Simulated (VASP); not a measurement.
Wanted: the native input for a VASP 6.6.1 run.

| Item | Value |
| --- | --- |
| Task | single point |
| Functional | LDA |
| Potentials or basis | VASP PAW LDA potentials, release 64 (Cr_pv, O, Se) |
| Cutoff | 520 eV |
| k mesh | 12 × 12 × 1 |
| Occupations | fermi-dirac, width 0.02 eV |
| Spin | no spin polarisation |
| Dipole correction | yes |
| Further INCAR settings | ALGO = Normal; EDIFF = 1e-06; NBANDS = 19 |

The structure of CrSeO lies in POSCAR:

```
CrSeO
1.0
    2.9179466030      0.0000000000      0.0000000000
   -1.4589733015      2.5270158851      0.0000000000
    0.0000000000      0.0000000000     29.6375219608
Cr O Se
1 1 1
Direct
    0.3333333333      0.6666666667      0.3118933579
    0.6666666667      0.3333333333      0.3447368702
    0.6666666667      0.3333333333      0.2543771104
```

One way to write it, as run:

INCAR

```
SYSTEM = CrSeO
ALGO     = Normal         ! electronic algorithm
DIPOL    = 0.5 0.5 0.304
EDIFF    = 1E-6           ! SCF threshold, eV
ENCUT    = 520            ! plane-wave cutoff, eV
GGA      = CA             ! functional
IDIPOL   = 3            
ISIF     = 2              ! what is computed and relaxed
ISMEAR   = -1             ! smearing method
LASPH    = .TRUE.         ! aspherical terms in the spheres
LCHARG   = .FALSE.        ! write CHGCAR
LDIPOL   = .TRUE.       
LREAL    = .FALSE.        ! projectors in reciprocal space
LWAVE    = .FALSE.        ! write WAVECAR
NBANDS   = 19             ! bands
NELM     = 100            ! most SCF steps
PREC     = Accurate       ! precision mode
SIGMA    = 0.02           ! smearing width, eV
```

KPOINTS

```
k-points
0
G
  12 12 1
  0 0 0
```

Potentials or basis: VASP PAW LDA potentials, release 64 (Cr_pv, O, Se).

Launch:

```bash
$ cat potpaw_LDA.64/Cr_pv/POTCAR potpaw_LDA.64/O/POTCAR potpaw_LDA.64/Se/POTCAR > POTCAR
$ mpirun -np 1 vasp_std > vasp.out
```

It gave:

```json
{
 "Largest force": "0.536 eV/Å",
 "Band gap on the k mesh": "zero (bands 12 and 13 overlap by 0.33 eV)"
}
```

Caveat: the run has no spin polarisation; semilocal functionals often make such compounds metallic where correlation or magnetic order opens a gap, which also shifts bond lengths.

It took 67 s on 1 thread of Intel(R) Xeon(R) 6975P-C (Granite Rapids), with other jobs on the host, peak memory 0.32 GiB.
